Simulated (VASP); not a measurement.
A run of VASP 6.6.1:

Contents of INCAR:

```
PREC     = Accurate       # precision mode
ENCUT    = 600            # plane-wave cutoff, eV
EDIFF    = 1E-6           # SCF threshold, eV
ISMEAR   = 0              # smearing method
SIGMA    = 0.05           # smearing width, eV
LREAL    = F              # projectors in reciprocal space
LASPH    = T              # aspherical terms in the spheres
NELM     = 120            # most SCF steps
ALGO     = Normal         # electronic algorithm
ISIF     = 2              # what is computed and relaxed
LWAVE    = F              # write WAVECAR
LCHARG   = F              # write CHGCAR
GGA      = PE             # functional
NBANDS   = 20             # bands
GGA_COMPAT= F
```

KPOINTS

```
regular mesh
0
Gamma
  9 9 9
```

Contents of POSCAR:

```
Al2O3
1.0
    1.4897625081      0.8601147851      5.7295591699
   -1.4897625081      0.8601147851      5.7295591699
    0.0000000000     -1.7202295701      5.7295591699
Al O
2 3
Direct
    0.8150270027      0.8150270027      0.8150270027
    0.3067749884      0.3067749884      0.3067749884
    0.9718328400      0.9718328400      0.9718328400
    0.4178835505      0.4178835505      0.4178835505
    0.1934781351      0.1934781351      0.1934781351
```

Potentials or basis: VASP PAW PBE potentials, release 64 (Al, O).

Command:

```console
$ cat potpaw_PBE.64/Al/POTCAR potpaw_PBE.64/O/POTCAR > POTCAR
$ mpirun -np 1 vasp_std > vasp.out
```

Hardware: 1 thread of Intel Xeon 8259CL (shared host).

Problem. Estimate the wall time of this run.

Solution. It took 6.2 min on 1 thread of Intel Xeon 8259CL, with other jobs on the host, peak memory 0.33 GiB. Counts: scf iterations 14, k points 85.
